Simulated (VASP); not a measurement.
# Al16NiO24 (a cell with a defect) in VASP: further runs, part 2 of 2

VASP 6.6.1.

### Step 3. Single point, PBE, collinear spin, ferromagnetic start

INCAR

```
PREC = Accurate
ENCUT = 520
EDIFF = 1E-6
ISMEAR = -1
SIGMA = 0.01
LREAL = Auto
LASPH = T
NELM = 200
ALGO = Normal
ISIF = 2
LWAVE = F
LCHARG = F
ISPIN = 2
MAGMOM = 0 0 0 0 0 0 0 0 0 0 0 0 0 0 0 0 0 0 0.01 0 0 0.07 0 0 0 0 0.09 0 0 0 0 0.01 0 0 0.01 0 0 0 0 0 0.75
LORBIT = 11
NUPDOWN = 1.0
LMAXMIX = 4
GGA = PE
NELECT = 201.0
NBANDS = 131
GGA_COMPAT = F
```

KPOINTS

```
Automatic mesh
0
Gamma
  1 1 1
```

POSCAR

```
Al16NiO24
1.0
    2.4039417600      1.3879164200      4.3742070900
   -4.8078835200      2.7758328500      8.7484141900
    0.0000000000     -5.5516656900      8.7484141900
Al O Ni
16 24 1
Direct
    0.6460069757      0.3143335607      0.3260317198
    0.8527176758      0.4157527157      0.4310280992
    0.1346587584      0.0608797637      0.0820309030
    0.3566115845      0.1415549019      0.1968623259
    0.6728282438      0.3300882615      0.8070055831
    0.8691786546      0.4375263785      0.9162297777
    0.1521120495      0.0719221892      0.5745179852
    0.3567381471      0.1753130511      0.6772784364
    0.6543707774      0.8153596529      0.3320360337
    0.8529591524      0.9185208226      0.4327838563
    0.0760277914      0.6430639116      0.0723197636
    0.3582998043      0.6677270464      0.1905854767
    0.6452195215      0.8302951050      0.8227549084
    0.8291099458      0.9553118339      0.9133513366
    0.1568067609      0.5705733738      0.5743278091
    0.3513204396      0.6829162691      0.6709872367
    0.4492083718      0.0101266521      0.3876882523
    0.9417913846      0.1185059156      0.2736572094
    0.0404656399      0.3296092834      0.2660059674
    0.7571037094      0.1987063995      0.0347660381
    0.2530870142      0.2808261550      0.4670349826
    0.5595510268      0.4761958293      0.1194133655
    0.4375435525      0.0324240837      0.8788779783
    0.9500370783      0.1360334133      0.7668230250
    0.0725082498      0.3693491330      0.7253779446
    0.7467894967      0.2077029223      0.5467233023
    0.2544049112      0.2983089303      0.9606103429
    0.5610718404      0.4779502286      0.6165828341
    0.4515902987      0.5173427699      0.3812752360
    0.9428462375      0.6250343693      0.2806742690
    0.0534198382      0.8626053777      0.2323019228
    0.7120726057      0.7319717831      0.0345942269
    0.2547542070      0.7820920081      0.4660486382
    0.5504572200      0.9681010530      0.1260279992
    0.5027366640      0.5360312184      0.8465182880
    0.9526983277      0.6355162894      0.7717603841
    0.0500374241      0.8744396647      0.7297291183
    0.7597303304      0.7125183989      0.5343692045
    0.2265028118      0.8071812788      0.9598400874
    0.5557547211      0.9750448327      0.6232361192
    1.2924806657      0.4134665988      0.0534807610
```

Potentials or basis: VASP PAW PBE potentials, release 64 (Al, O, Ni).

Command:

```console
$ cat potpaw_PBE.64/Al/POTCAR potpaw_PBE.64/O/POTCAR potpaw_PBE.64/Ni/POTCAR > POTCAR
$ mpirun -np 1 vasp_gam > vasp.out
```

It took 8.3 min on 1 thread of Intel Xeon 8481C, shared host; peak memory 0.73 GiB.

The run converged. Its results:

```
Free energy                                           : -303.8479 eV
Largest force                                         : 0.047 eV/Å
Net moment                                            : 1.00 μB per cell
Site moments                                          : Al +0.00, -0.00 (each value once); O +0.00, -0.00, +0.01, +0.07, +0.09 (each value once); Ni +0.74 μB
Valence electrons inside the program's atomic spheres : Al 0.70, 0.71, 0.74, 0.72, 0.86, 0.69 (each value once); O 5.21, 5.19, 5.20, 5.13, 5.10, 5.23, 5.12, 5.22, 5.18 (each value once); Ni 9.87
```

Forces in eV/Å, atoms in the order of the input:
```
Al  -0.007 -0.001 -0.009
Al   0.000  0.008  0.002
Al   0.008  0.006 -0.003
Al   0.001 -0.008  0.008
Al   0.003 -0.005 -0.009
Al   0.001  0.003  0.004
Al   0.002  0.005 -0.013
Al  -0.001  0.006  0.011
Al  -0.005 -0.007 -0.006
Al  -0.005 -0.004  0.008
Al   0.019 -0.015 -0.039
Al   0.003 -0.005  0.005
Al   0.002 -0.007 -0.006
Al  -0.009 -0.006  0.004
Al   0.001 -0.003 -0.008
Al  -0.004  0.001  0.011
O   -0.003 -0.005  0.007
O   -0.006 -0.001  0.002
O   -0.019 -0.034  0.023
O   -0.012  0.008 -0.002
O    0.003 -0.003  0.005
O   -0.002  0.004 -0.001
O   -0.006  0.001  0.003
O    0.009  0.002  0.001
O   -0.008 -0.003  0.003
O    0.002 -0.001 -0.003
O   -0.002 -0.001 -0.015
O   -0.007 -0.009  0.006
O   -0.001  0.012 -0.004
O    0.016  0.002 -0.015
O    0.001  0.008  0.003
O    0.015 -0.002  0.002
O   -0.004  0.007  0.002
O    0.015  0.003 -0.008
O   -0.025  0.036  0.016
O    0.000 -0.002  0.004
O    0.010  0.001 -0.002
O    0.003 -0.004 -0.002
O    0.012  0.015  0.015
O   -0.001  0.003  0.000
Ni   0.002 -0.006  0.001
```

Caveat: the k points lie up to 1.22 Å⁻¹ apart, too coarse for converged energies, forces and pressures; the cell carries a net charge on a neutralising background, which shifts energy and pressure; the cell is charged against a uniform background, so pressure and absolute levels hang on convention; the total moment is fixed, so each spin has its own Fermi level and the state may be an excited one.

### Step 4. Single point, PBE

INCAR

```
SYSTEM = Al16NiO24
ALGO = Normal
EDIFF = 1E-6
ENCUT = 520
GGA = PE
GGA_COMPAT = .False.
ISIF = 2
ISMEAR = -1
LASPH = .True.
LCHARG = .False.
LREAL = Auto
LWAVE = .False.
NBANDS = 127
NELM = 120
PREC = Accurate
SIGMA = 0.01
```

KPOINTS

```
k-points
0
Gamma
  1 1 1
  0 0 0
```

POSCAR

```
Al16NiO24
1.0
    2.4039417600      1.3879164200      4.3742070900
   -4.8078835200      2.7758328500      8.7484141900
    0.0000000000     -5.5516656900      8.7484141900
Al O Ni
16 24 1
Direct
    0.6455969613      0.3170814120      0.3262393170
    0.8490947319      0.4221369498      0.4283701984
    0.1398428709      0.0709749136      0.0731507868
    0.3606135131      0.1519360609      0.1894677352
    0.6554388760      0.3265794353      0.8150516540
    0.8499005854      0.4337930610      0.9230517997
    0.1452250911      0.0743806832      0.5721619077
    0.3447147281      0.1785667491      0.6765523879
    0.6512946430      0.8201792689      0.3260576533
    0.8512482527      0.9227066763      0.4266027644
    0.1103516905      0.6302767162      0.0713432254
    0.3710236346      0.6723127122      0.1862296046
    0.6442478999      0.8329905277      0.8177375877
    0.8297856244      0.9474859978      0.9152002542
    0.1458452814      0.5716612208      0.5760995411
    0.3494589611      0.6817764982      0.6690646803
    0.4456684956      0.0138175369      0.3837419100
    0.9372613516      0.1228425565      0.2714628199
    0.0366734906      0.3309634955      0.2695960395
    0.7553342516      0.2021198197      0.0316956487
    0.2477769100      0.2848077029      0.4666680892
    0.5787641966      0.4833493598      0.1188969941
    0.4370298349      0.0298185823      0.8742850444
    0.9448197713      0.1339316357      0.7670673896
    0.0554219795      0.3731530108      0.7228110778
    0.7367641361      0.2096090868      0.5477753886
    0.2580253156      0.2780828249      0.9506312713
    0.5525637287      0.4787331084      0.6179807201
    0.4462807359      0.5223574754      0.3820111872
    0.9447740928      0.6281874099      0.2785064540
    0.0539752391      0.8677355252      0.2270799372
    0.7226168678      0.7410339394      0.0317191592
    0.2509600389      0.7848067246      0.4632133830
    0.5494532096      0.9721981609      0.1239668888
    0.4797551001      0.5351451026      0.8511190335
    0.9418435231      0.6363065919      0.7692503601
    0.0501472189      0.8752643395      0.7236847244
    0.7540956292      0.7151662389      0.5314761028
    0.2360669136      0.8048017585      0.9549356177
    0.5518585605      0.9774292201      0.6183630080
    1.2054223962      0.4269363491      0.0468017157
```

Command:

```console
$ cat potpaw_PBE.64/Al/POTCAR potpaw_PBE.64/O/POTCAR potpaw_PBE.64/Ni/POTCAR > POTCAR
$ mpirun -np 1 vasp_gam > vasp.out
```

Wall time 2.9 min (1 thread of Intel Xeon 8481C, shared host); peak memory 0.53 GiB.

The run converged. Its results:

| Item | Value |
| --- | --- |
| Free energy | -295.0335 eV |
| Pressure | 12.8 GPa |
| Largest force | 1.291 eV/Å |
| Band gap on the k mesh | 2.31 eV |

Forces on the atoms (eV/Å):
```
Al  -0.025 -0.006 -0.077
Al   0.012 -0.010 -0.008
Al   0.013  0.034  0.081
Al   0.086 -0.001  0.192
Al   0.050  0.059 -0.064
Al  -0.039 -0.127 -0.206
Al   0.025 -0.033  0.025
Al   0.053 -0.019  0.025
Al   0.023 -0.011  0.044
Al   0.015  0.002  0.056
Al   0.158 -0.058  0.260
Al   0.036  0.038  0.139
Al   0.061 -0.004  0.027
Al   0.063 -0.043  0.019
Al   0.003 -0.030 -0.008
Al   0.015  0.009 -0.008
O    0.006 -0.013  0.072
O    0.029  0.018  0.056
O   -0.080 -0.028 -0.029
O   -0.107  0.078  0.224
O    0.028 -0.011 -0.042
O   -0.130 -0.061 -0.223
O    0.035 -0.020  0.034
O    0.050 -0.036  0.023
O    0.025  0.036 -0.057
O    0.028 -0.001  0.038
O    0.025  0.080 -0.068
O    0.010  0.010 -0.011
O    0.011 -0.009 -0.004
O    0.016 -0.064  0.081
O    0.004  0.029  0.054
O    0.069 -0.018  0.137
O    0.006  0.011  0.024
O    0.011  0.043  0.120
O    0.050  0.085 -0.004
O    0.020 -0.031 -0.041
O    0.043 -0.009  0.008
O    0.001  0.010  0.017
O    0.043  0.041  0.090
O    0.025 -0.005  0.037
Ni  -0.768  0.064 -1.036
```

Stress tensor (GPa, compression positive):
```
11.83 -4.10 -2.61
-4.10 15.35 -0.19
-2.61 -0.19 11.11
```

Levels at points of the mesh, in eV from the valence-band top:
```
           k point  band 97  band 98  band 99  band 100  band 101  band 102  band 103  band 104  band 105  band 106
(0.00, 0.00, 0.00)    -1.34    -0.84    -0.63     -0.25      0.00      2.31      3.89      4.90      5.14      5.25
```

Caveat: the k points lie up to 1.22 Å⁻¹ apart; the run has no spin polarisation.

### Step 5. Single point, PBE, collinear spin, ferromagnetic start

INCAR

```
SYSTEM = Al16NiO24
PREC = Accurate
ENCUT = 520
EDIFF = 1E-6
ISMEAR = -1
SIGMA = 0.01
LREAL = Auto
LASPH = .True.
NELM = 200
ALGO = Normal
ISIF = 2
LWAVE = .False.
LCHARG = .False.
ISPIN = 2
MAGMOM = 0 0 0 0 0 0 0 0 0 0 0 0 0 0 0 0 0 0 0.01 0 0 0.07 0 0 0 0 0.09 0 0 0 0 0.01 0 0 0.01 0 0 0 0 0 0.75
LORBIT = 11
NUPDOWN = 1.0
LMAXMIX = 4
GGA = PE
NBANDS = 131
NELECT = 201.0
GGA_COMPAT = .False.
```

KPOINTS

```
regular mesh
0
Gamma
  1 1 1
  0 0 0
```

POSCAR

```
Al16NiO24
1.0
    2.4039417600      1.3879164200      4.3742070900
   -4.8078835200      2.7758328500      8.7484141900
    0.0000000000     -5.5516656900      8.7484141900
Al O Ni
16 24 1
Direct
    0.6433424866      0.3139160637      0.3307166219
    0.8517651963      0.4196844447      0.4303549428
    0.1390179147      0.0695867463      0.0768836682
    0.3654580908      0.1537081676      0.1897226031
    0.6615547978      0.3250351633      0.8107728926
    0.8483990627      0.4250743446      0.9197861695
    0.1497694720      0.0714553684      0.5749302726
    0.3528433794      0.1746294250      0.6781919922
    0.6518125142      0.8196715470      0.3281088234
    0.8530661496      0.9220585987      0.4296107146
    0.1272263005      0.6253950630      0.0739752093
    0.3661358063      0.6738214728      0.1900103024
    0.6477569447      0.8303162822      0.8207907259
    0.8337167526      0.9455895715      0.9180494739
    0.1513995800      0.5704894391      0.5757389705
    0.3520555959      0.6818842709      0.6693683858
    0.4480364718      0.0136175480      0.3853739278
    0.9427460352      0.1233922495      0.2723708606
    0.0495896633      0.3384654923      0.2586416439
    0.7470751996      0.2118329751      0.0341064967
    0.2494186750      0.2813583072      0.4674753581
    0.5656170973      0.4794389362      0.1186232461
    0.4395864425      0.0284221125      0.8783328369
    0.9488635292      0.1317231709      0.7690873363
    0.0583558555      0.3716446271      0.7220583224
    0.7452984332      0.2098509714      0.5434208978
    0.2598493710      0.2829148727      0.9480026176
    0.5555430057      0.4784109310      0.6181186385
    0.4516468222      0.5182970108      0.3818246681
    0.9476981956      0.6260969626      0.2806041448
    0.0537847178      0.8680321209      0.2296703080
    0.7328057402      0.7311687786      0.0359928795
    0.2531227904      0.7824728762      0.4658353610
    0.5528338968      0.9733872444      0.1246068424
    0.4739830598      0.5299056561      0.8606217784
    0.9463234131      0.6299937090      0.7765782879
    0.0523899414      0.8726025392      0.7276876669
    0.7561380414      0.7132720250      0.5352902151
    0.2382527925      0.8036849939      0.9589426791
    0.5561077577      0.9755424902      0.6217166472
    1.1301673412      0.4484689486      0.0360604657
```

Command:

```console
$ cat potpaw_PBE.64/Al/POTCAR potpaw_PBE.64/O/POTCAR potpaw_PBE.64/Ni/POTCAR > POTCAR
$ mpirun -np 1 vasp_gam > vasp.out
```

Run time: 5.3 min. Hardware: 1 thread of Intel Xeon 8481C, shared host; peak memory 0.74 GiB.

The run converged. Its results:

| Property | Result |
| --- | --- |
| Free energy | -305.0256 eV |
| Largest force | 1.519 eV/Å |
| Net moment | 1.00 μB per cell |
| Site moments | Al +0.00, -0.00, -0.01 (each value once); O -0.00, +0.04, +0.00, +0.02, +0.01, +0.05 (each value once); Ni +0.83 μB |
| Valence electrons inside the program's atomic spheres | Al 0.70, 0.69, 0.72, 0.71, 0.82 (each value once); O 5.21, 5.17, 5.16, 5.19, 5.11, 5.20, 5.22, 5.15, 5.18 (each value once); Ni 9.70 |

Forces in eV/Å, atoms in the order of the input:
```
Al   0.016 -0.075  0.071
Al  -0.025  0.044  0.086
Al  -0.028  0.100  0.105
Al  -0.049  0.163  0.193
Al   0.032 -0.117 -0.111
Al   0.056 -0.166 -0.287
Al   0.021 -0.009  0.005
Al   0.014 -0.020  0.009
Al  -0.022  0.047  0.003
Al  -0.007  0.039  0.041
Al   0.434  0.037  0.188
Al   0.007  0.043  0.187
Al   0.040  0.011  0.014
Al   0.116 -0.082  0.002
Al   0.002 -0.027 -0.003
Al   0.028  0.014  0.001
O   -0.013  0.032  0.043
O   -0.024  0.042  0.097
O    0.006  0.094  0.161
O   -0.153  0.051  0.143
O    0.017 -0.011  0.037
O    0.019  0.036  0.127
O    0.060 -0.010 -0.022
O    0.070 -0.057 -0.017
O   -0.067  0.004 -0.109
O   -0.014  0.020 -0.029
O    0.205  0.066 -0.404
O   -0.010 -0.041  0.018
O    0.008  0.005  0.046
O    0.040  0.025  0.075
O   -0.025  0.057  0.085
O    0.132  0.027  0.192
O    0.004 -0.001  0.015
O   -0.006  0.043  0.102
O   -0.068 -0.267 -0.034
O    0.044 -0.101 -0.034
O    0.058  0.011 -0.017
O    0.010 -0.024  0.027
O    0.101  0.031  0.076
O    0.024  0.020  0.015
Ni  -1.050 -0.054 -1.095
```

Caveat: the k points lie up to 1.22 Å⁻¹ apart, too coarse for converged energies, forces and pressures; the cell carries a net charge on a neutralising background, which shifts energy and pressure; the cell is charged against a uniform background, so pressure and absolute levels hang on convention; the total moment is fixed, so each spin has its own Fermi level and the state may be an excited one.

### Step 6. Single point, PBE

INCAR

```
  ALGO = Normal
  EDIFF = 1E-6
  ENCUT = 520
  GGA = PE
  GGA_COMPAT = F
  ISIF = 2
  ISMEAR = -1
  LASPH = T
  LCHARG = F
  LREAL = Auto
  LWAVE = F
  NBANDS = 127
  NELM = 120
  PREC = Accurate
  SIGMA = 0.01
```

KPOINTS

```
k-points
0
Gamma
  1 1 1
```

POSCAR

```
Al16NiO24
1.0
    2.4039417600      1.3879164200      4.3742070900
   -4.8078835200      2.7758328500      8.7484141900
    0.0000000000     -5.5516656900      8.7484141900
Al O Ni
16 24 1
Direct
    0.6430581969      0.3224083712      0.3271816649
    0.8484299546      0.4321431658      0.4268829878
    0.1526199026      0.0783578511      0.0728249346
    0.3782607611      0.1636762956      0.1912425662
    0.6494706726      0.3250737840      0.8095732906
    0.8308620977      0.4289480283      0.9127020518
    0.1425503671      0.0751192246      0.5778683139
    0.3512853824      0.1753713604      0.6788351785
    0.6488022374      0.8251474675      0.3245822641
    0.8521873896      0.9268953691      0.4278424384
    0.1444678793      0.5914745473      0.0723588488
    0.3498652730      0.6796783194      0.1798840393
    0.6434542758      0.8272950311      0.8218772185
    0.8450016925      0.9315417039      0.9240004641
    0.1425520503      0.5758510835      0.5714477898
    0.3456705175      0.6824796778      0.6707534256
    0.4445358925      0.0197974365      0.3863476315
    0.9409673176      0.1252193427      0.2801406631
    0.0535347847      0.3687495114      0.2475949250
    0.7542498273      0.2197152028      0.0335122651
    0.2468167470      0.2843775587      0.4682212781
    0.5335974415      0.4850096555      0.1224292138
    0.4442189247      0.0201530964      0.8794452730
    0.9491247545      0.1267089789      0.7737676136
    0.0352068581      0.3787720985      0.7133465003
    0.7423354197      0.2162416058      0.5408966186
    0.2744483169      0.2790437460      0.9145571788
    0.5463027369      0.4841557938      0.6158308263
    0.4407467705      0.5259665668      0.3778525951
    0.9373212508      0.6349407186      0.2747542141
    0.0532545024      0.8759679319      0.2255530055
    0.7421440292      0.7221044618      0.0368934323
    0.2502917238      0.7879639910      0.4632667773
    0.5545125954      0.9827384376      0.1207620196
    0.4431773782      0.5381785402      0.8676015099
    0.9375332041      0.6347933489      0.7672762300
    0.0515140885      0.8735609928      0.7259483571
    0.7486135955      0.7189266967      0.5311112085
    0.2420757706      0.7907363467      0.9643969138
    0.5532409575      0.9775089740      0.6220083029
    1.0925093055      0.3992179425      0.0459100333
```

Potentials or basis: VASP PAW PBE potentials, release 64 (Al, O, Ni).

Command:

```console
$ cat potpaw_PBE.64/Al/POTCAR potpaw_PBE.64/O/POTCAR potpaw_PBE.64/Ni/POTCAR > POTCAR
$ mpirun -np 1 vasp_gam > vasp.out
```

Run time: 3.1 min. Hardware: 1 thread of Intel Xeon 8481C, shared host; peak memory 0.53 GiB.

It converged, with:

```
Free energy            : -295.6365 eV
Pressure               : 9.9 GPa
Largest force          : 0.066 eV/Å
Band gap on the k mesh : 2.07 eV
```

Forces in eV/Å, atoms in the order of the input:
```
Al  -0.012 -0.010 -0.006
Al   0.010  0.004  0.011
Al  -0.003  0.005 -0.010
Al   0.034 -0.018  0.004
Al   0.008  0.004  0.011
Al  -0.019 -0.002 -0.025
Al   0.002 -0.001 -0.012
Al  -0.008 -0.003  0.009
Al  -0.004  0.002 -0.005
Al   0.004 -0.006  0.003
Al  -0.005  0.014 -0.002
Al   0.000  0.004  0.011
Al  -0.005 -0.009 -0.009
Al  -0.002  0.000  0.013
Al   0.000 -0.007 -0.014
Al   0.006 -0.001  0.014
O   -0.003  0.013  0.003
O    0.007 -0.010 -0.003
O    0.000 -0.033  0.046
O    0.008  0.000  0.005
O   -0.010  0.008 -0.003
O    0.005 -0.005  0.008
O   -0.003 -0.004 -0.006
O    0.002  0.000  0.002
O   -0.002  0.016 -0.002
O   -0.005  0.000  0.003
O    0.035  0.007 -0.034
O   -0.002 -0.002  0.002
O    0.003  0.007 -0.008
O    0.010 -0.008 -0.006
O   -0.005  0.008  0.004
O   -0.001 -0.016 -0.006
O   -0.008  0.005 -0.010
O    0.012 -0.005  0.003
O   -0.003  0.000  0.003
O    0.001 -0.005 -0.005
O   -0.003  0.008  0.000
O    0.004 -0.005  0.004
O    0.002  0.008  0.006
O    0.004  0.001  0.002
Ni  -0.054  0.039 -0.002
```

Stress tensor (GPa, compression positive):
```
 9.16 -2.72  0.93
-2.72 10.95 -1.51
 0.93 -1.51  9.44
```

Levels at points of the mesh, in eV from the valence-band top:
| k point | band 99 | band 100 | band 101 | band 102 | band 103 | band 104 |
| --- | --- | --- | --- | --- | --- | --- |
| (0.00, 0.00, 0.00) | -0.66 | -0.36 | 0.00 | 2.07 | 4.16 | 4.35 |

Caveat: the k points lie up to 1.22 Å⁻¹ apart; the run has no spin polarisation.
